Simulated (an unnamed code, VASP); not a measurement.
**Two plane-wave programs on SiRu**

```xyz
2
Lattice="2.9071 0.0000 0.0000 0.0000 2.9071 0.0000 0.0000 0.0000 2.9071" Properties=species:S:1:pos:R:3 pbc="T T T"
Si    1.4535    1.4535    1.4535
Ru    0.0000    0.0000    0.0000
```

Alike in both runs: functional PBE; dispersion D3(BJ); k mesh 14 × 14 × 14; occupations gaussian, width 0.1 eV; no spin polarisation.

The unnamed code relaxed the structure, and its values are those at the end. VASP's run is a single point on that final structure, the one shown.

```csv
,VASP,unnamed code
version,VASP 6.6.1,unnamed code
potentials or method,"VASP PAW PBE potentials, release 64 (Si, Ru_pv)","scalar-relativistic, plane waves, PAW"
plane-wave cutoff (eV),500,420
valence electrons in the cell,18,20
```

```csv
,VASP,unnamed code,unnamed code less VASP
gap on the k mesh at the Fermi level (eV),none,none,-
pressure (GPa),0.0,0.0,0.00
```

A gap of «none» marks a metal or a gap that the smearing closes. VASP's potentials hold 18 valence electrons a cell and the unnamed code's 20, so a difference there can come from the potentials and not from the codes.

How long it took:

|  | unnamed code | VASP |
| --- | --- | --- |
| wall time | 4.8 s | not given |
| run on | 2 threads | 1 core |
| processor | Intel Xeon Platinum 8559C (Emerald Rapids) | Intel Xeon 8259CL |
| launch command | `dft run input.yaml --threads 2 --pin off --max-ram 5120MiB --backend cpu --events-out ev --progress --plain --runs-dir out` | `mpirun -np 1 vasp_std > vasp.out` |

Each time is that of a single run on a host shared with other jobs, which can slow it. The unnamed code's time covers its whole relaxation, of 4 steps. The unnamed code was a development build. These times show the scale of the cost.
